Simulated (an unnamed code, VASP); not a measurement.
**Two plane-wave programs on Ti**

The input POSCAR:

```
Ti
1.0
    4.2986730110      0.0000000000      0.0000000000
   -2.1493365055      3.7227600301      0.0000000000
    0.0000000000      0.0000000000      3.1896185783
Ti
3
Direct
    0.0000000000      0.0000000000      0.0000000000
    0.3333333333      0.6666666667      0.5000000000
    0.6666666667      0.3333333333      0.5000000000
```

File INCAR.step1:

```
SYSTEM = Ti
PREC     = Accurate       ! precision mode
ENCUT    = 520            ! plane-wave cutoff, eV
ISMEAR   = 0              ! smearing method
SIGMA    = 0.15           ! smearing width, eV
LREAL    = .FALSE.        ! projectors in reciprocal space
LASPH    = .TRUE.         ! aspherical terms in the spheres
NELM     = 60             ! most SCF steps
NBANDS   = 25             ! bands
GGA      = PE             ! functional
ALGO     = Normal         ! electronic algorithm
EDIFF    = 1E-4           ! SCF threshold, eV
LWAVE    = .TRUE.         ! write WAVECAR
LCHARG   = .FALSE.        ! write CHGCAR
```

The input INCAR.step2:

```
SYSTEM = Ti
PREC     = Accurate       ! precision mode
ENCUT    = 520            ! plane-wave cutoff, eV
EDIFF    = 1E-7           ! SCF threshold, eV
ISMEAR   = 0              ! smearing method
SIGMA    = 0.15           ! smearing width, eV
LREAL    = .FALSE.        ! projectors in reciprocal space
LASPH    = .TRUE.         ! aspherical terms in the spheres
NELM     = 60             ! most SCF steps
ALGO     = Normal         ! electronic algorithm
ISIF     = 2              ! what is computed and relaxed
LWAVE    = .FALSE.        ! write WAVECAR
LCHARG   = .FALSE.        ! write CHGCAR
METAGGA  = R2SCAN         ! meta-GGA
LMIXTAU  = .TRUE.       
NBANDS   = 25             ! bands
ISTART   = 1
```

File KPOINTS:

```
regular mesh
0
G
  12 12 18
  0 0 0
```

Input for the unnamed code:

```yaml
crystal:
  lattice:
    - [4.298673011, 0.0, 0.0]
    - [-2.1493365055, 3.7227600301, 0.0]
    - [0.0, 0.0, 3.1896185783]
  atoms:
    - { symbol: Ti, position: [0.0, 0.0, 0.0] }
    - { symbol: Ti, position: [0.3333333333, 0.6666666667, 0.5] }
    - { symbol: Ti, position: [0.6666666667, 0.3333333333, 0.5] }
basis:
  ecutwfc: 500
kpoints:
  mp_grid: { grid: [12, 12, 18] }
hamiltonian:
  xc: r2scan
scf:
  occupations: { method: gaussian, width: 0.15 }
output:
  forces: true
  stress: true
  eigenvalues: true
```

Alike in both runs: task single point; functional r2SCAN; k mesh 12 × 12 × 18; occupations gaussian, width 0.15 eV; no spin polarisation.

```csv
,VASP,unnamed code
version,VASP 6.6.1,unnamed code
potentials or method,"VASP PAW PBE potentials, release 64 (Ti_sv)","scalar-relativistic, plane waves, PAW"
plane-wave cutoff (eV),520,500
valence electrons in the cell,36,36
```

The unnamed code gave:

* gap on the k mesh at the Fermi level (eV): none
* pressure (GPa): 0.0
* traceless stress, the component that is largest in VASP (GPa): -15.51

Question: Estimate VASP's values.

Answer: gap on the k mesh at the Fermi level (eV): none; pressure (GPa): 0.5; traceless stress, the component that is largest in VASP (GPa): -15.66.

VASP's potentials were made for PBE, not for r2SCAN. A gap of «none» marks a metal or a gap that the smearing closes. The functional is the same, so the differences come from potentials, cutoffs and numerics.

Run times:

|  | unnamed code | VASP |
| --- | --- | --- |
| wall time | 56 s | not given |
| run on | 1 thread | 1 core |
| processor | Intel Xeon at 2.5 GHz (Skylake/Cascade Lake) | Intel Xeon Platinum 8375C (Ice Lake) |
| launch command | `dft run input.yaml --threads 1 --pin off --max-ram 2560MiB --backend cpu --events-out ev --progress --plain --runs-dir out` | `mpirun -np 1 vasp_std > vasp.out` |

Each run was timed once on a host shared with other jobs, which can slow it. A run may also have computed things that aren't shown. The unnamed code was a development build. These times show the scale of the cost.
